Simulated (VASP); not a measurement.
# P (P-1) in VASP: a series of runs

P is run at these levels: PBE, LDA; tasks: electric field gradients.

Everything below comes from runs of VASP 6.6.1. Logs are shortened: lines on timing, memory, paths and dates and some standing lists are left out, and cuts for length are marked.

## Step 1: The cell of the first run

The typed cell holds 24 atoms: a = 5.503 Å, b = 10.884 Å, c = 11.024 Å, α = 94.68°, β = 99.83°, γ = 100.55°.

## Step 2: Electric field gradients, PBE

The input, INCAR:

```
SYSTEM = P
PREC = Accurate ; ENCUT = 520
EDIFF = 1E-8 ; ISMEAR = -1
SIGMA = 0.02 ; LREAL = Auto
LASPH = .True. ; NELM = 80
ALGO = Normal ; ISIF = 2
LWAVE = .False. ; LCHARG = .False.
GGA = PE ; LEFG = .True.
NBANDS = 78 ; KPAR = 4
```

The input, KPOINTS:

```
Automatic mesh
0
Gamma
  6 3 3
  0 0 0
```

The input, POSCAR:

```
P
1.0
    5.5030000000      0.0000000000      0.0000000000
   -1.9932656975     10.7000881363      0.0000000000
   -1.8812344655     -1.2657911740     10.7880993283
P
24
Direct
    0.0741900000      0.0024700000      0.6780200000
    0.9258100000      0.9975300000      0.3219800000
    0.5915700000      0.1772200000      0.5292200000
    0.4084300000      0.8227800000      0.4707800000
    0.1626300000      0.0512300000      0.1893800000
    0.8373700000      0.9487700000      0.8106200000
    0.7777400000      0.3736000000      0.5550500000
    0.2222600000      0.6264000000      0.4449500000
    0.6880200000      0.3149000000      0.0264100000
    0.3119800000      0.6851000000      0.9735900000
    0.2403400000      0.0112600000      0.8718600000
    0.7596600000      0.9887400000      0.1281400000
    0.5150000000      0.3080800000      0.6715700000
    0.4850000000      0.6919200000      0.3284300000
    0.3783300000      0.3195600000      0.4775000000
    0.6216700000      0.6804400000      0.5225000000
    0.0656300000      0.3741600000      0.1352600000
    0.9343700000      0.6258400000      0.8647400000
    0.0121100000      0.1451800000      0.8134600000
    0.9878900000      0.8548200000      0.1865400000
    0.7937600000      0.4941900000      0.1424400000
    0.2062400000      0.5058100000      0.8575600000
    0.7501500000      0.3189300000      0.2260800000
    0.2498500000      0.6810700000      0.7739200000
```

Potentials or basis: VASP PAW PBE potentials, release 64 (P).

Run with:

```sh
cat potpaw_PBE.64/P/POTCAR > POTCAR
mpirun -np 4 vasp_std > vasp.out
```

OUTCAR:

```text
SYSTEM = P
   PREC = Accurate
   ENCUT = 520
   EDIFF = 1E-8
   ISMEAR = -1
   LREAL = Auto
   LASPH = .True.
   NELM = 80
   ISIF = 2
   GGA = PE

 ion  position               nearest neighbor table
   1  0.074  0.002  0.678-  11 2.16   6 2.17  19 2.18
   2  0.926  0.998  0.322-  12 2.16   5 2.17  20 2.18
   3  0.592  0.177  0.529-  15 2.16   7 2.17  13 2.18
   4  0.408  0.823  0.471-  16 2.16   8 2.17  14 2.18
   5  0.163  0.051  0.189-   2 2.17  12 2.17  20 2.17
   6  0.837  0.949  0.811-   1 2.17  11 2.17  19 2.17
[... 16 lines left out ...]
  23  0.750  0.319  0.226-   9 2.16  17 2.16  21 2.18
  24  0.250  0.681  0.774-  10 2.16  18 2.16  22 2.18

  LATTYP: Found a triclinic cell.
 ALAT       =     5.5030000000
 B/A-ratio  =     2.3741015524
 C/A-ratio  =     2.0032361743
 COS(alpha) =     0.0038754785
 COS(beta)  =     0.1706519518
 COS(gamma) =     0.5737810045

  Lattice vectors:

 A1 = (   5.5030000000,   0.0000000000,   0.0000000000)
 A2 = (   7.4962656975, -10.7000881363,   0.0000000000)
 A3 = (   1.8812344655,   1.2657911740, -10.7880993283)

Analysis of symmetry for initial positions (statically):
=====================================================================
 Subroutine PRICEL returns:
 Original cell was already a primitive cell.

 Routine SETGRP: Setting up the symmetry group for a
 triclinic supercell.

 Subroutine GETGRP returns: Found  2 space group operations
 (whereof  2 operations were pure point group operations)
 out of a pool of  2 trial point group operations.

The static configuration has the point symmetry S_2 .

Analysis of symmetry for dynamics (positions and initial velocities):
=====================================================================
 Subroutine PRICEL returns:
 Original cell was already a primitive cell.

 Routine SETGRP: Setting up the symmetry group for a
 triclinic supercell.

 Subroutine GETGRP returns: Found  2 space group operations
 (whereof  2 operations were pure point group operations)
 out of a pool of  2 trial point group operations.

The dynamic configuration has the point symmetry S_2 .

 Subroutine INISYM returns: Found  2 space group operations
 (whereof  2 operations are pure point group operations),
 and found     1 'primitive' translations

----------------------------------------------------------------------------------------

                                     Primitive cell

  volume of cell :     635.2312

  direct lattice vectors                    reciprocal lattice vectors
     5.503000000  0.000000000  0.000000000     0.181719062  0.033851532  0.035660140
    -1.993265698 10.700088136  0.000000000     0.000000000  0.093457174  0.010965534
    -1.881234465 -1.265791174 10.788099328     0.000000000  0.000000000  0.092694734

  length of vectors
     5.503000000 10.884162543 11.023808667     0.188253524  0.094098280  0.092694734

  position of ions in fractional coordinates (direct lattice)
     0.074190000  0.002470000  0.678020000
     0.925810000  0.997530000  0.321980000
     0.591570000  0.177220000  0.529220000
     0.408430000  0.822780000  0.470780000
     0.162630000  0.051230000  0.189380000
     0.837370000  0.948770000  0.810620000
[... 16 lines left out ...]
     0.750150000  0.318930000  0.226080000
     0.249850000  0.681070000  0.773920000

  ion indices of the primitive-cell ions
   primitive index   ion index
                 1           1
                 2           2
                 3           3
                 4           4
                 5           5
                 6           6
[... 16 lines left out ...]
                23          23
                24          24

----------------------------------------------------------------------------------------

 KPOINTS: Automatic mesh

[... 70 lines left out ...]
   NSW    =      0    number of steps for IOM
   IBRION =     -1    ionic relax: 0-MD 1-quasi-New 2-CG
   NFREE  =      0    steps in history (QN), initial steepest desc. (CG)
   ISIF   =      2    stress and relaxation
   ISYM   =      2    0-nonsym 1-usesym 2-fastsym
   POTIM  = 0.5000    time-step for ionic-motion
   TEBEG  =    0.0;   TEEND  =   0.0 temperature during run
   PSTRESS=    0.0 pullay stress
   NELECT =     120.0000    total number of electrons
   NUPDOWN=      -1.0000    fix difference up-down
   EMIN   =  10.00;   EMAX   =-10.00  energy-range for DOS
   EFERMI =   0.00;   METHOD = LEGACY
   ISMEAR =    -1;   SIGMA  =   0.02  broadening in eV -4-tet -1-fermi 0-gaus
   EFERMI_NEDOS =   21; number of points for ismear=-14 and -15
   IALGO  =     38    algorithm
   IMIX   =      4    mixing-type and parameters
     AMIX     =   0.40;   BMIX     =  1.00
     AMIX_MAG =   1.60;   BMIX_MAG =  1.00
  volume/ion in A,a.u.               =      26.47       178.61
  Fermi-wavevector in a.u.,A,eV,Ry     =   0.939344  1.775103 12.005333  0.882367
  Thomas-Fermi vector in A             =   2.066647
   LORBIT       =      0    0 simple, 1 ext, 2 COOP (PROOUT), +10 PAW based schemes
   GGA     = PE    functional components
   LHFCALC =     F    Hartree Fock is set to
   AEXX    =    0.0000 exact exchange contribution
   IVDW    =     0    specifies the selected vdW correction
   LEPSILON=     F    determine dielectric tensor
   LRPA    =     F    only Hartree local field effects (RPA)
 non-spin polarized calculation
  energy-cutoff  :      520.00
  volume of cell :      635.23
 maximum number of plane-waves:     17130
 NGX is ok and might be reduce to    42

 number of electron     120.0000002 magnetization

 Free energy of the ion-electron system (eV)
  ---------------------------------------------------
  ext. energy  EPLUGINS =         0.00000000
  ---------------------------------------------------
  free energy    TOTEN  =      -125.91167919 eV

  energy without entropy =     -125.91167919  energy(sigma->0) =     -125.91167919

 E-fermi :   1.9094     XC(G=0):  -8.1521

 val. band max:        1.4480449063   @ k =   0.5000   0.0000   0.0000
 cond. band min:       4.6557526734   @ k =   0.0000   0.3333   0.3333
 fundamental gap:      3.2077077670
 Fermi energy:         1.9094040875

 k-point     1 :       0.0000    0.0000    0.0000
  band No.  band energies     occupation
      1     -13.1074      2.00000
      2     -12.9966      2.00000
      3     -12.9942      2.00000
      4     -12.9684      2.00000
      5     -12.9643      2.00000
      6     -12.9316      2.00000
[... 1789 lines left out ...]
     71       5.6455      0.00000
     72       5.7601      0.00000

 [... further k-points ...]

 [bands above 72 left out]

------------------------ aborting loop because EDIFF is reached ----------------------------------------

  FORCE on cell =-STRESS in cart. coord.  units (eV):
  Direction    XX          YY          ZZ          XY          YZ          ZX
  --------------------------------------------------------------------------------------
  -------------------------------------------------------------------------------------
  Total       14.0523043     12.4635045     13.5965997      0.2235342     -0.3873772      0.2399318
  in kB       35.4426614     31.4353972     34.2932850      0.5637970     -0.9770411      0.6051549
  external PRESSURE =      33.7237812 kB  Pullay stress =       0.0000000 kB

 VOLUME and BASIS-vectors are now :
 -----------------------------------------------------------------------------
  energy-cutoff  :      520.00
  volume of cell :      635.23
      direct lattice vectors                 reciprocal lattice vectors
     5.503000000  0.000000000  0.000000000     0.181719062  0.033851532  0.035660140
    -1.993265698 10.700088136  0.000000000     0.000000000  0.093457174  0.010965534
    -1.881234465 -1.265791174 10.788099328     0.000000000  0.000000000  0.092694734

 POSITION                                       TOTAL-FORCE (eV/Angst)
 -----------------------------------------------------------------------------------
     -0.87217     -0.83180      7.31455         0.268092      0.008784     -0.836289
      2.50067     10.26610      3.47355        -0.268092     -0.008784      0.836289
      1.90658      1.22639      5.70928         0.280078     -0.760940     -0.105311
     -0.27808      8.20791      5.07882        -0.280078      0.760940      0.105311
      0.43657      0.30845      2.04305         0.728723      0.525596     -0.142447
      1.19193      9.12585      8.74505        -0.728723     -0.525596      0.142447
[... 16 lines left out ...]
      3.06705      3.12641      2.43897        -0.353471     -0.391859      0.691443
     -1.43855      6.30789      8.34913         0.353471      0.391859     -0.691443
 -----------------------------------------------------------------------------------
    total drift:                               -0.000000      0.000000     -0.000000

  FREE ENERGIE OF THE ION-ELECTRON SYSTEM (eV)
  ---------------------------------------------------
  free  energy   TOTEN  =      -125.9116791886 eV

  energy  without entropy=     -125.9116791886  energy(sigma->0) =     -125.91167919

 Electric field gradients (V/A^2)
---------------------------------------------------------------------
 ion       V_xx      V_yy      V_zz      V_xy      V_xz      V_yz
---------------------------------------------------------------------
   1       0.242     2.777    -3.019    -0.630     0.560     1.603
   2       0.242     2.777    -3.019    -0.630     0.560     1.603
   3       0.544    -3.289     2.745     1.462    -0.926     2.702
   4       0.544    -3.289     2.745     1.462    -0.926     2.702
   5      -1.605     1.137     0.469    -2.829    -0.042     2.019
   6      -1.605     1.137     0.469    -2.829    -0.042     2.019
[... 16 lines left out ...]
  23      -0.185     3.049    -2.865     0.088     1.329     1.125
  24      -0.185     3.049    -2.865     0.088     1.329     1.125
---------------------------------------------------------------------

 Electric field gradients after diagonalization (V/A^2)
 (convention: |V_zz| > |V_xx| > |V_yy|)
----------------------------------------------------------------------
 ion       V_xx      V_yy      V_zz     asymmetry (V_yy - V_xx)/ V_zz
----------------------------------------------------------------------
   1       3.266     0.296    -3.563       0.834
   2       3.266     0.296    -3.563       0.834
   3       3.818     1.038    -4.856       0.572
   4       3.818     1.038    -4.856       0.572
   5      -3.670    -0.172     3.842       0.911
   6      -3.670    -0.172     3.842       0.911
[... 16 lines left out ...]
  23       3.289     0.277    -3.566       0.845
  24       3.289     0.277    -3.566       0.845
----------------------------------------------------------------------

           NMR quadrupolar parameters

 Cq : quadrupolar parameter    Cq=e*Q*V_zz/h
 eta: asymmetry parameters     (V_yy - V_xx)/ V_zz
 Q  : nuclear electric quadrupole moment in mb (millibarn)
----------------------------------------------------------------------
 ion       Cq(MHz)       eta       Q (mb)
----------------------------------------------------------------------
   1      -0.009       0.834       1.000
   2      -0.009       0.834       1.000
   3      -0.012       0.572       1.000
   4      -0.012       0.572       1.000
   5       0.009       0.911       1.000
   6       0.009       0.911       1.000
[... 16 lines left out ...]
  23      -0.009       0.845       1.000
  24      -0.009       0.845       1.000
----------------------------------------------------------------------
```

Run time: 6.9 min. Hardware: 4 MPI ranks of AMD EPYC 9R45 (Zen 5), shared host; peak memory 1.1 GiB.

What came out:

```yaml
Free_energy: -125.9117 eV
Pressure: 3.4 GPa
Largest_force: 1.068 eV/Å
Band_gap_on_the_k_mesh: 3.21 eV (least direct gap 3.24 eV)
Largest_electric_field_gradient_by_atom: P -3.6, -4.9, +3.8, -5.2, -6.0, -8.8, -5.0, -5.4, -4.4, -3.7 (each value once) V/Å²
```

Forces on the atoms (eV/Å):
```
P    0.268  0.009 -0.836
P   -0.268 -0.009  0.836
P    0.280 -0.761 -0.105
P   -0.280  0.761  0.105
P    0.729  0.526 -0.142
P   -0.729 -0.526  0.142
P    0.761  0.615 -0.133
P   -0.761 -0.615  0.133
P   -0.277 -0.355 -0.817
P    0.277  0.355  0.817
P    0.790 -0.244  0.675
P   -0.790  0.244 -0.675
P   -0.420 -0.142  0.856
P    0.420  0.142 -0.856
P   -0.626  0.304 -0.591
P    0.626 -0.304  0.591
P    0.956 -0.018 -0.019
P   -0.956  0.018  0.019
P   -0.343  0.756  0.026
P    0.343 -0.756 -0.026
P   -0.298  0.742  0.131
P    0.298 -0.742 -0.131
P   -0.353 -0.392  0.691
P    0.353  0.392 -0.691
```

Stress tensor (GPa, compression positive):
```
 3.54  0.06  0.06
 0.06  3.14 -0.10
 0.06 -0.10  3.43
```

Electric field gradients, principal values (V/Å²):
```
atom   least  middle  greatest (by size)
 1 P   0.296   3.266              -3.563
 2 P   0.296   3.266              -3.563
 3 P   1.038   3.818              -4.856
 4 P   1.038   3.818              -4.856
 5 P  -0.172  -3.670               3.842
 6 P  -0.172  -3.670               3.842
 7 P   1.641   3.605              -5.246
 8 P   1.641   3.605              -5.246
 9 P   1.900   3.316              -5.216
10 P   1.900   3.316              -5.216
11 P   1.745   4.224              -5.969
12 P   1.745   4.224              -5.969
13 P   2.769   6.025              -8.795
14 P   2.769   6.025              -8.795
15 P   1.497   3.545              -5.042
16 P   1.497   3.545              -5.042
17 P   1.642   3.727              -5.369
18 P   1.642   3.727              -5.369
19 P   0.142   4.265              -4.408
20 P   0.142   4.265              -4.408
21 P   0.434   3.258              -3.693
22 P   0.434   3.258              -3.693
23 P   0.277   3.289              -3.566
24 P   0.277   3.289              -3.566
```

Caveat: the cell stands under pressure; this functional lacks dispersion, which holds the molecules together, so the pressure and a relaxed volume are unreliable; without QUAD_EFG the Cq values of the log hold for a quadrupole moment of 1 mb, not for the nuclei; forces of over 1 eV/Å act on the atoms, so gaps and moduli don't describe the material at rest. A k mesh can miss the band edges.

(Part 1 of 2 ends here.)
